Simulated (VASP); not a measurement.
Wanted: the native input for a VASP 6.6.1 run.

* Task: single point
* Functional: PBEsol
* Potentials or basis: VASP PAW PBE potentials, release 64 (Pt, Se)
* Cutoff: 520 eV
* k mesh: 12 × 12 × 10
* Occupations: gaussian, width 0.15 eV
* Spin: no spin polarisation
* Dipole correction: no
* Further INCAR settings: ALGO = Normal; EDIFF = 1e-06; NBANDS = 18

The structure of PtSe2 lies in POSCAR:

```
PtSe2
1.0
    3.7240006046      0.0000000000      0.0000000000
   -1.8620003023      3.2734553142      0.0000000000
    0.0000000000      0.0000000000      5.0620000000
Pt Se
1 2
Direct
    0.0000000000      0.0000000000      0.0000000000
    0.3333333333      0.6666666667      0.2500000000
    0.6666666667      0.3333333333      0.7500000000
```

This cell differs from its parent crystal: strain +0.0150 x Voigt [0, 1, 0, 0, 0, 0].

One way to write it, as run:

INCAR

```
SYSTEM = PtSe2
PREC = Accurate
ENCUT = 520
EDIFF = 1E-6
ISMEAR = 0
SIGMA = 0.15
LREAL = .FALSE.
LASPH = .TRUE.
NELM = 60
ALGO = Normal
ISIF = 2
LWAVE = .FALSE.
LCHARG = .FALSE.
GGA = PS
NBANDS = 18
```

KPOINTS

```
regular mesh
0
G
  12 12 10
  0 0 0
```

Potentials or basis: VASP PAW PBE potentials, release 64 (Pt, Se).

Run with:

```console
$ cat potpaw_PBE.64/Pt/POTCAR potpaw_PBE.64/Se/POTCAR > POTCAR
$ mpirun -np 1 vasp_std > vasp.out
```

Results of the run:

* Pressure: 0.0 GPa
* Largest force: 0.172 eV/Å
* Band gap on the k mesh: zero (bands 11 and 12 overlap by 0.47 eV)

Caveat: the cell differs from its parent crystal (strain +0.0150 x Voigt [0, 1, 0, 0, 0, 0]); the PAW data sets were made with another functional, which shifts forces and pressure a little; spin-orbit coupling is left out, which moves the levels of the heavy elements.

Run time: 4 min on 1 thread of Intel(R) Xeon(R) Platinum 8488C (Sapphire Rapids), with other jobs on the host, peak memory 0.53 GiB.
